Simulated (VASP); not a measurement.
LaAg2Ge2, 5 atoms in the cell. The structure is tetragonal, space group I4/mmm (No. 139). Conventional cell: a = 4.321 Å, b = 4.321 Å, c = 10.831 Å, α = 90.00°, β = 90.00°, γ = 90.00°. Within 4.4 Å of La (site symmetry 4/mmm) lie 10 Ge at 3.29 to 4.19 Å and 8 Ag at 3.46 Å and 4 La at 4.32 Å. Ag (site symmetry -4m2) has 4 Ge at 2.62 Å and 4 Ag at 3.06 Å and 4 La at 3.46 Å within 3.5 Å. Ge (site symmetry 4mm) has 1 Ge at 2.45 Å and 4 Ag at 2.62 Å and 4 La at 3.29 Å within 3.3 Å. 

```yaml
Program: VASP 6.6.1
Task: single point
Functional: PBEsol
Potentials_or_basis: VASP PAW PBE potentials, release 64 (La, Ag, Ge_d)
Cutoff: 520 eV
k_mesh: 12 × 12 × 12
Occupations: gaussian, width 0.1 eV
Spin: no spin polarisation
Dipole_correction: no
Further_INCAR_settings: ALGO = Normal; EDIFF = 1e-06; NBANDS = 38
```

Potentials or basis: VASP PAW PBE potentials, release 64 (La, Ag, Ge_d).

Command:

```sh
$ cat potpaw_PBE.64/La/POTCAR potpaw_PBE.64/Ag/POTCAR potpaw_PBE.64/Ge_d/POTCAR > POTCAR
$ mpirun -np 1 vasp_std > vasp.out
```

Hardware: 1 thread of Intel(R) Xeon(R) Platinum 8488C (Sapphire Rapids) (shared host).

Question: How long does it take, and how much memory?

Answer: Run time: 16 min on 1 thread of Intel(R) Xeon(R) Platinum 8488C (Sapphire Rapids), with other jobs on the host, peak memory 0.82 GiB. Counts: scf iterations 16, k points 163.
